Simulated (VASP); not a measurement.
PbSe, 64 atoms in the cell. Symmetry: Fm-3m, No. 225, cubic system. The conventional cell has a = 6.100 Å, b = 6.100 Å, c = 6.100 Å, α = 90.00°, β = 90.00°, γ = 90.00°. Se (site symmetry m-3m) has 6 Pb at 3.05 Å within 4.0 Å. Pb (site symmetry m-3m) has 6 Se at 3.05 Å within 4.0 Å. 

| Item | Value |
| --- | --- |
| Program | VASP 6.6.1 |
| Task | single point |
| Functional | HSE06 |
| Potentials or basis | VASP PAW PBE potentials, release 64 (Se, Pb_d) |
| Cutoff | 520 eV |
| k mesh | 1 × 1 × 1 |
| Occupations | fermi-dirac, width 0.05 eV |
| Spin | no spin polarisation |
| Dipole correction | no |
| Grid for exact exchange (PRECFOCK) | Fast |
| Further INCAR settings | LREAL = Auto; ALGO = Normal; EDIFF = 1e-07; NBANDS = 358 |
| Share of exact exchange | 0.25 |
| Screening parameter | 0.2079 1/Å |

Potentials or basis: VASP PAW PBE potentials, release 64 (Se, Pb_d).

The run is started by

```console
$ cat potpaw_PBE.64/Se/POTCAR potpaw_PBE.64/Pb_d/POTCAR > POTCAR
$ cp INCAR.step1 INCAR
$ mpirun -np 8 vasp_gam > vasp.out
$ cp INCAR.step2 INCAR
$ mpirun -np 8 vasp_gam > vasp.out
```

Hardware: 8 MPI ranks on AMD EPYC 7R13 Processor (Zen 3) (shared host).

Question: Estimate the wall time of this run.

Answer: Run time: 31 min on 8 MPI ranks on AMD EPYC 7R13 Processor (Zen 3), on a shared host, peak memory 0.98 GiB a rank. Counts: k points 1.
